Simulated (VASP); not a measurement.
Set up this calculation in VASP 6.6.1, as the native input.

```yaml
Task: single point
Functional: PBEsol
Potentials_or_basis: VASP PAW PBE potentials, release 64 (Cs_sv, In_d, Sb, Cl)
Cutoff: 400 eV
k_mesh: 1 × 1 × 1
Occupations: fermi-dirac, width 0.05 eV
Spin: no spin polarisation
Dipole_correction: no
Further_INCAR_settings: LREAL = Auto; ALGO = Normal; EDIFF = 1e-06; NBANDS = 156
```

The structure of Cs7In2Sb2Cl24 (a cell with a defect) lies in POSCAR:

```
Cs7In2Sb2Cl24
1.0
   -7.8304970000     -7.8304970000      0.0000000000
    7.8304970000     -7.8304970000      0.0000000000
    0.0000000000      0.0000000000     10.8856130000
Cs In Sb Cl
7 2 2 24
Direct
    0.3178789290      0.7837114298      0.8209183994
    0.2845157849      0.1679331465      0.1996212799
    0.2229296557      0.7308539930      0.2498986506
    0.8156378835      0.2675117556      0.7405003283
    0.6733033676      0.7400679676      0.2184075440
    0.6994192067      0.2499585914      0.2378001129
    0.7507569443      0.7579340111      0.8066518624
    0.5005110148      0.4743185522      0.0069541329
   -0.0257710334      0.0341613055      0.0063018959
    0.0047059593      0.5259883249      0.4267100071
    0.5035887250     -0.0189451576      0.5562479577
    0.5149800836      0.4892473619      0.7730203159
    0.0399208377      0.4816807924      0.2088628357
    0.7567527323      0.5162443712      0.4532312512
    0.2727413088      0.5123684997      0.0015065757
   -0.0336504822      0.7194307079      0.3790783303
   -0.0299917106      0.2693251782     -0.0003123389
    0.4728307795      0.4554244769      0.2139796813
    0.0011940494      0.5619758235      0.6379061978
    0.2148586482      0.4900774497      0.4353452580
    0.7235364499      0.5194242460      0.0388218835
   -0.0019155872      0.3086394133      0.4906751691
    0.0100312918      0.8236067264     -0.0102245046
   -0.0167358470      0.0527361162      0.7732867226
    0.5013411026     -0.0424813393      0.3282589598
    0.2772748652     -0.0587191337      0.5646259884
    0.7278145947     -0.0217291444     -0.0145053843
    0.4954027822      0.1972735575      0.5172423455
    0.5129687171      0.7381651509     -0.0125486732
    0.0108805354      0.0737628787      0.2209889328
    0.5350490524      0.0228210291      0.7577340844
    0.7253881842     -0.0251005779      0.5244261393
    0.2391227530      0.0403358816     -0.0312247000
    0.5410576110      0.7645555576      0.5931774352
    0.5083649224      0.2543197450     -0.0345685631
```

The input as run:

INCAR

```
SYSTEM = Cs7In2Sb2Cl24
PREC = Accurate
ENCUT = 400
EDIFF = 1E-6
ISMEAR = -1
SIGMA = 0.05
LREAL = Auto
LASPH = .True.
NELM = 120
ALGO = Normal
ISIF = 2
LWAVE = .False.
LCHARG = .True.
GGA = PS
LELF = .True.
LVHAR = .True.
NBANDS = 156
GGA_COMPAT = .False.
```

KPOINTS

```
regular mesh
0
Gamma
  1 1 1
  0 0 0
```

Potentials or basis: VASP PAW PBE potentials, release 64 (Cs_sv, In_d, Sb, Cl).

Run with:

```console
$ cat potpaw_PBE.64/Cs_sv/POTCAR potpaw_PBE.64/In_d/POTCAR potpaw_PBE.64/Sb/POTCAR potpaw_PBE.64/Cl/POTCAR > POTCAR
$ mpirun -np 1 vasp_gam > vasp.out
```

Results of the run:

- Pressure: 0.2 GPa
- Largest force: 3.882 eV/Å
- Band gap on the k mesh: zero (an odd number of electrons rules out a gap without spin polarisation)

Caveat: the k points lie up to 0.58 Å⁻¹ apart, too coarse for converged energies and pressures of a metal; the atoms stand as in a frame of molecular dynamics; the PAW data sets were made with another functional, which shifts forces and pressure a little; spin-orbit coupling is left out, which moves the levels of the heavy elements; an odd number of electrons without spin polarisation forces a metal; a magnetic or distorted state may lie lower.

It took 5.2 min on 1 thread of Intel(R) Xeon(R) Platinum 8259CL CPU @ 2.50GHz (Skylake/Cascade Lake), on a shared host, peak memory 0.75 GiB.
